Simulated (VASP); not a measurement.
Here is a VASP 6.6.1 calculation.

Contents of INCAR:

```
SYSTEM = AlRu
PREC = Accurate
ENCUT = 500
EDIFF = 1E-6
ISMEAR = 0
SIGMA = 0.1
LREAL = .False.
LASPH = .True.
NELM = 120
ALGO = Normal
ISIF = 2
LWAVE = .False.
LCHARG = .False.
GGA = PS
NBANDS = 16
GGA_COMPAT = .False.
```

Contents of KPOINTS:

```
Automatic mesh
0
Gamma
  14 14 14
  0 0 0
```

The input POSCAR:

```
AlRu
1.0
    2.9761986881      0.0000000000      0.0000000000
    0.0000000000      2.9761986881      0.0000000000
    0.0000000000      0.0000000000      2.9761986881
Ru Al
1 1
Direct
    0.0000000000      0.0000000000      0.0000000000
    0.5000000000      0.5000000000      0.5000000000
```

Potentials or basis: VASP PAW PBE potentials, release 64 (Ru_pv, Al).

The run is started by

```bash
$ cat potpaw_PBE.64/Ru_pv/POTCAR potpaw_PBE.64/Al/POTCAR > POTCAR
$ mpirun -np 1 vasp_std > vasp.out
```

(1) What does it give for the pressure?

(2) Predict the band gap on the k mesh.

Results:

(1) 0.1 GPa.

(2) zero (an odd number of electrons rules out a gap without spin polarisation).

Caveat: the PAW data sets were made with another functional, which shifts forces and pressure a little.

The PBEsol single point behind this (2 atoms in its input) took 24 s of wall time on one MPI rank of Intel Xeon 8481C. The host was shared with other jobs, which can slow a run.
